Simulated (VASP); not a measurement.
# Gd (P6_3/mmc) in VASP: single point with PBE+U

Aim: the single point of Gd with PBE+U.

Everything below comes from runs of VASP 6.6.1. Logs are shortened: lines on timing, memory, paths and dates and some standing lists are left out, and cuts for length are marked.

## 1. The cell of the first run

The structure is hexagonal, space group P6_3/mmc (No. 194). The conventional cell has a = 3.636 Å, b = 3.636 Å, c = 5.783 Å, α = 90.00°, β = 90.00°, γ = 120.00°. Within 4.7 Å of Gd (site symmetry -6m2) lie 12 Gd at 3.57 to 3.64 Å.

## 2. Single point, PBE+U, collinear spin, ferromagnetic start

The input, INCAR:

```
SYSTEM = Gd
PREC = Accurate
ENCUT = 600
EDIFF = 1E-6
ISMEAR = 0
SIGMA = 0.1
LREAL = .FALSE.
LASPH = .TRUE.
NELM = 200
ALGO = Normal
ISIF = 2
LWAVE = .FALSE.
LCHARG = .FALSE.
ISPIN = 2
MAGMOM = 7 7
LORBIT = 11
LMAXMIX = 6
LDAU = .TRUE.
LDAUTYPE = 2
LDAUL = 3
LDAUU = 6
LDAUJ = 0
LDAUPRINT = 1
GGA = PE
NBANDS = 29
GGA_COMPAT = .FALSE.
```

The input, KPOINTS:

```
regular mesh
0
G
  6 6 4
  0 0 0
```

The input, POSCAR:

```
Gd
1.0
    3.6360000000      0.0000000000      0.0000000000
   -1.8180000000      3.1488683680      0.0000000000
    0.0000000000      0.0000000000      5.7826000000
Gd
2
Direct
    0.3333333330      0.6666666670      0.2500000000
    0.6666666670      0.3333333330      0.7500000000
```

Potentials or basis: VASP PAW PBE potentials, release 64 (Gd).

Started as:

```
$ cat potpaw_PBE.64/Gd/POTCAR > POTCAR
$ mpirun -np 1 vasp_std > vasp.out
```

OUTCAR:

```text
SYSTEM = Gd
   PREC = Accurate
   ENCUT = 600
   EDIFF = 1E-6
   ISMEAR = 0
   LREAL = .FALSE.
   LASPH = .TRUE.
   NELM = 200
   ISIF = 2
   ISPIN = 2
   LORBIT = 11
   GGA = PE

 ion  position               nearest neighbor table
   1  0.333  0.667  0.250-
   2  0.667  0.333  0.750-

  LATTYP: Found a hexagonal cell.
 ALAT       =     3.6360000000
 C/A-ratio  =     1.5903740374

  Lattice vectors:

 A1 = (   3.6360000000,   0.0000000000,   0.0000000000)
 A2 = (  -1.8180000000,   3.1488683680,   0.0000000000)
 A3 = (   0.0000000000,   0.0000000000,   5.7826000000)

Analysis of symmetry for initial positions (statically):
=====================================================================
 Subroutine PRICEL returns:
 Original cell was already a primitive cell.

 Routine SETGRP: Setting up the symmetry group for a
 hexagonal supercell.

 Subroutine GETGRP returns: Found 24 space group operations
 (whereof 12 operations were pure point group operations)
 out of a pool of 24 trial point group operations.

The static configuration has the point symmetry D_3d.
 The point group associated with its full space group is D_6h.

Analysis of symmetry for dynamics (positions and initial velocities):
=====================================================================
 Subroutine PRICEL returns:
 Original cell was already a primitive cell.

 Routine SETGRP: Setting up the symmetry group for a
 hexagonal supercell.

 Subroutine GETGRP returns: Found 24 space group operations
 (whereof 12 operations were pure point group operations)
 out of a pool of 24 trial point group operations.

The dynamic configuration has the point symmetry D_3d.
 The point group associated with its full space group is D_6h.

Analysis of structural, dynamic, and magnetic symmetry:
=====================================================================
 Subroutine PRICEL returns:
 Original cell was already a primitive cell.

 Routine SETGRP: Setting up the symmetry group for a
 hexagonal supercell.

 Subroutine GETGRP returns: Found 24 space group operations
 (whereof 12 operations were pure point group operations)
 out of a pool of 24 trial point group operations.

The overall configuration has the point symmetry D_3d.
 The point group associated with its full space group is D_6h.

 Subroutine INISYM returns: Found 24 space group operations
 (whereof 12 operations are pure point group operations),
 and found     1 'primitive' translations

----------------------------------------------------------------------------------------

                                     Primitive cell

  volume of cell :      66.2066

[... 167 lines left out ...]

atom =   2  type =  1  l = 3

 onsite density matrix

spin component  1

  0.9907  0.0000 -0.0000 -0.0000 -0.0000 -0.0000  0.0000
  0.0000  0.9901 -0.0000 -0.0000  0.0000 -0.0000  0.0000
 -0.0000 -0.0000  0.9897 -0.0000 -0.0000  0.0000  0.0000
 -0.0000 -0.0000 -0.0000  0.9908 -0.0000 -0.0000 -0.0000
 -0.0000  0.0000 -0.0000 -0.0000  0.9897 -0.0000 -0.0000
 -0.0000 -0.0000  0.0000 -0.0000 -0.0000  0.9901  0.0000
  0.0000  0.0000  0.0000 -0.0000 -0.0000  0.0000  0.9897

spin component  2

  0.0006 -0.0000 -0.0000  0.0000  0.0000  0.0000 -0.0000
 -0.0000  0.0010  0.0000  0.0000 -0.0000 -0.0000 -0.0000
 -0.0000  0.0000  0.0005  0.0000 -0.0000 -0.0000 -0.0000
  0.0000  0.0000  0.0000  0.0004  0.0000 -0.0000 -0.0000
  0.0000 -0.0000 -0.0000  0.0000  0.0005  0.0000 -0.0000
  0.0000 -0.0000 -0.0000 -0.0000  0.0000  0.0010 -0.0000
 -0.0000 -0.0000 -0.0000 -0.0000 -0.0000 -0.0000  0.0004

 occupancies and eigenvectors

  o =  0.0004  v =  0.0000  0.0000  0.0000  0.0000  0.0000  0.0000  0.0000  0.0000  0.0000  0.0000 -1.0000 -0.0000 -0.0000  0.0000      0.0000  0.0000  0.0000  0.0000  0.0000  0.0000  0.0000  0.0000  0.0000  0.0000  0.0000  0.0000  0.0000  0.0000
  o =  0.0004  v =  0.0000  0.0000  0.0000  0.0000  0.0000  0.0000  0.0000 -0.0000  0.0000 -0.0000 -0.0000 -0.0000  0.0000 -1.0000      0.0000  0.0000  0.0000  0.0000  0.0000  0.0000  0.0000  0.0000  0.0000  0.0000  0.0000  0.0000  0.0000  0.0000
  o =  0.0005  v =  0.0000  0.0000  0.0000  0.0000  0.0000  0.0000  0.0000 -0.0000  0.0000 -1.0000 -0.0000 -0.0000 -0.0000  0.0000      0.0000  0.0000  0.0000  0.0000  0.0000  0.0000  0.0000  0.0000  0.0000  0.0000  0.0000  0.0000  0.0000  0.0000
  o =  0.0005  v =  0.0000  0.0000  0.0000  0.0000  0.0000  0.0000  0.0000  0.0000 -0.0000  0.0000  0.0000 -1.0000  0.0000  0.0000      0.0000  0.0000  0.0000  0.0000  0.0000  0.0000  0.0000  0.0000  0.0000  0.0000  0.0000  0.0000  0.0000  0.0000
  o =  0.0006  v =  0.0000  0.0000  0.0000  0.0000  0.0000  0.0000  0.0000  1.0000  0.0000 -0.0000  0.0000  0.0000 -0.0000 -0.0000      0.0000  0.0000  0.0000  0.0000  0.0000  0.0000  0.0000  0.0000  0.0000  0.0000  0.0000  0.0000  0.0000  0.0000
  o =  0.0010  v =  0.0000  0.0000  0.0000  0.0000  0.0000  0.0000  0.0000  0.0000 -0.0002 -0.0000 -0.0000  0.0000  1.0000 -0.0000      0.0000  0.0000  0.0000  0.0000  0.0000  0.0000  0.0000  0.0000  0.0000  0.0000  0.0000  0.0000  0.0000  0.0000
  o =  0.0010  v =  0.0000  0.0000  0.0000  0.0000  0.0000  0.0000  0.0000 -0.0000  1.0000  0.0000 -0.0000 -0.0000  0.0002  0.0000      0.0000  0.0000  0.0000  0.0000  0.0000  0.0000  0.0000  0.0000  0.0000  0.0000  0.0000  0.0000  0.0000  0.0000
  o =  0.9897  v = -0.0000 -0.0000 -0.0000 -0.0000  0.0000  0.0000  1.0000  0.0000  0.0000  0.0000  0.0000  0.0000  0.0000  0.0000      0.0000  0.0000  0.0000  0.0000  0.0000  0.0000  0.0000  0.0000  0.0000  0.0000  0.0000  0.0000  0.0000  0.0000
  o =  0.9897  v = -0.0000  0.0000 -1.0000  0.0000 -0.0000  0.0000 -0.0000  0.0000  0.0000  0.0000  0.0000  0.0000  0.0000  0.0000      0.0000  0.0000  0.0000  0.0000  0.0000  0.0000  0.0000  0.0000  0.0000  0.0000  0.0000  0.0000  0.0000  0.0000
  o =  0.9897  v =  0.0000  0.0000  0.0000 -0.0000 -1.0000  0.0000  0.0000  0.0000  0.0000  0.0000  0.0000  0.0000  0.0000  0.0000      0.0000  0.0000  0.0000  0.0000  0.0000  0.0000  0.0000  0.0000  0.0000  0.0000  0.0000  0.0000  0.0000  0.0000
  o =  0.9901  v =  0.0000 -0.9972 -0.0000 -0.0000 -0.0000 -0.0746 -0.0000  0.0000  0.0000  0.0000  0.0000  0.0000  0.0000  0.0000      0.0000  0.0000  0.0000  0.0000  0.0000  0.0000  0.0000  0.0000  0.0000  0.0000  0.0000  0.0000  0.0000  0.0000
  o =  0.9901  v =  0.0000 -0.0746 -0.0000  0.0000  0.0000  0.9972 -0.0000  0.0000  0.0000  0.0000  0.0000  0.0000  0.0000  0.0000      0.0000  0.0000  0.0000  0.0000  0.0000  0.0000  0.0000  0.0000  0.0000  0.0000  0.0000  0.0000  0.0000  0.0000
  o =  0.9907  v =  1.0000  0.0000 -0.0000 -0.0000 -0.0000 -0.0000  0.0000  0.0000  0.0000  0.0000  0.0000  0.0000  0.0000  0.0000      0.0000  0.0000  0.0000  0.0000  0.0000  0.0000  0.0000  0.0000  0.0000  0.0000  0.0000  0.0000  0.0000  0.0000
  o =  0.9908  v =  0.0000 -0.0000  0.0000  1.0000 -0.0000 -0.0000  0.0000  0.0000  0.0000  0.0000  0.0000  0.0000  0.0000  0.0000      0.0000  0.0000  0.0000  0.0000  0.0000  0.0000  0.0000  0.0000  0.0000  0.0000  0.0000  0.0000  0.0000  0.0000

 number of electron      35.9999994 magnetization      15.5976322

 Free energy of the ion-electron system (eV)
  ---------------------------------------------------
  ext. energy  EPLUGINS =         0.00000000
  ---------------------------------------------------
  free energy    TOTEN  =       -22.84010681 eV

  energy without entropy =      -22.82849324  energy(sigma->0) =      -22.83430003

 E-fermi :   3.0831     XC(G=0):  -9.9727

 val. band max:        3.0626620052   @ k =   0.1667   0.1667   0.0000
 cond. band min:       3.1189583012   @ k =   0.3333   0.3333   0.2500
 fundamental gap:      0.0562962960
 Fermi energy:         3.0831417074

 spin component 1

 k-point     1 :       0.0000    0.0000    0.0000
  band No.  band energies     occupation
      1     -42.4876      1.00000
      2     -42.4193      1.00000
      3     -20.1934      1.00000
      4     -19.5902      1.00000
      5     -19.5902      1.00000
      6     -19.4850      1.00000
[... 661 lines left out ...]
     28       3.0237      0.79991
     29       5.3664      0.00000
 Fermi energy:         3.0831417074

 spin component 2

 k-point     1 :       0.0000    0.0000    0.0000
  band No.  band energies     occupation
      1     -39.1899      1.00000
      2     -39.1040      1.00000
      3     -17.9070      1.00000
      4     -17.1647      1.00000
      5     -17.1647      1.00000
      6     -17.0406      1.00000
[... 661 lines left out ...]
     28       6.4654      0.00000
     29       7.0681      0.00000

------------------------ aborting loop because EDIFF is reached ----------------------------------------

  FORCE on cell =-STRESS in cart. coord.  units (eV):
  Direction    XX          YY          ZZ          XY          YZ          ZX
  --------------------------------------------------------------------------------------
  -------------------------------------------------------------------------------------
  Total        0.2966066      0.2966066      0.5518994      0.0000000      0.0000000      0.0000000
  in kB        7.1777743      7.1777743     13.3557721      0.0000000      0.0000000      0.0000000
  external PRESSURE =       9.2371069 kB  Pullay stress =       0.0000000 kB

 VOLUME and BASIS-vectors are now :
 -----------------------------------------------------------------------------
  energy-cutoff  :      600.00
  volume of cell :       66.21
      direct lattice vectors                 reciprocal lattice vectors
     3.636000000  0.000000000  0.000000000     0.275027503  0.158787203  0.000000000
    -1.818000000  3.148868368  0.000000000     0.000000000  0.317574406  0.000000000
     0.000000000  0.000000000  5.782600000     0.000000000  0.000000000  0.172932591

 POSITION                                       TOTAL-FORCE (eV/Angst)
 -----------------------------------------------------------------------------------
     -0.00000      2.09925      1.44565         0.000000      0.000000      0.000000
      1.81800      1.04962      4.33695         0.000000     -0.000000      0.000000
 -----------------------------------------------------------------------------------
    total drift:                               -0.000001      0.000001     -0.000000

  FREE ENERGIE OF THE ION-ELECTRON SYSTEM (eV)
  ---------------------------------------------------
  free  energy   TOTEN  =       -22.8401068139 eV

  energy  without entropy=      -22.8284932400  energy(sigma->0) =      -22.83430003

 total charge

# of ion       s       p       d       f       tot
--------------------------------------------------
    1        2.075   5.572   0.601   6.930  15.177
    2        2.075   5.572   0.601   6.930  15.177
--------------------------------------------------
tot          4.149  11.144   1.201  13.860  30.355

 magnetization (x)

# of ion       s       p       d       f       tot
--------------------------------------------------
    1        0.004  -0.055   0.246   6.921   7.116
    2        0.004  -0.055   0.246   6.921   7.116
--------------------------------------------------
tot          0.008  -0.110   0.492  13.841  14.231
```

Wall time 3.8 min (1 thread of Intel Xeon 8481C, shared host); peak memory 0.27 GiB.

What came out:

| Property | Result |
| --- | --- |
| Free energy | -22.8401 eV |
| Pressure | 0.9 GPa |
| Net moment | 15.60 μB per cell |
| Site moments | Gd +7.12 μB |
| Valence electrons inside the program's atomic spheres | Gd 15.18 |

Stress tensor (GPa, compression positive):
```
0.72 0.00 0.00
0.00 0.72 0.00
0.00 0.00 1.34
```

Levels at points of the mesh, in eV from the Fermi level:
Spin up:
```
           k point  band 22  band 23  band 24  band 25  band 26  band 27  band 28  band 29
(0.00, 0.00, 0.00)    -8.05    -5.23    -2.66     0.88     1.16     1.16     1.33     1.77
(0.50, 0.00, 0.00)    -8.06    -2.34    -1.90    -1.44    -0.27     0.91     0.92     1.62
(0.00, 0.00, 0.50)    -8.05    -3.74    -3.74     0.29     0.29     1.08     1.08     1.08
(0.50, 0.00, 0.50)    -8.08    -2.32    -2.32    -0.65    -0.65     1.29     1.29     2.38
```
Spin down:
| k point | band 8 | band 9 | band 10 | band 11 | band 12 | band 13 |
| --- | --- | --- | --- | --- | --- | --- |
| (0.00, 0.00, 0.00) | -20.11 | -4.27 | -1.51 | 1.74 | 2.19 | 2.19 |
| (0.50, 0.00, 0.00) | -20.22 | -1.13 | -1.00 | -0.65 | 0.86 | 1.93 |
| (0.00, 0.00, 0.50) | -20.19 | -2.72 | -2.72 | 1.34 | 1.34 | 2.18 |
| (0.50, 0.00, 0.50) | -20.32 | -1.44 | -1.44 | 0.53 | 0.53 | 2.10 |

Eigenvalues of the final occupation matrices:
```tsv
site	spin	trace	eigenvalues
site 1 f	1	6.93	0.99 0.99 0.99 0.99 0.99 0.99 0.99
site 1 f	2	0.00	0.00 0.00 0.00 0.00 0.00 0.00 0.00
site 2 f	1	6.93	0.99 0.99 0.99 0.99 0.99 0.99 0.99
site 2 f	2	0.00	0.00 0.00 0.00 0.00 0.00 0.00 0.00
```

Caveat: spin-orbit coupling is left out, which moves the levels of the heavy elements. The state reached can hang on the start; a lower one may exist.
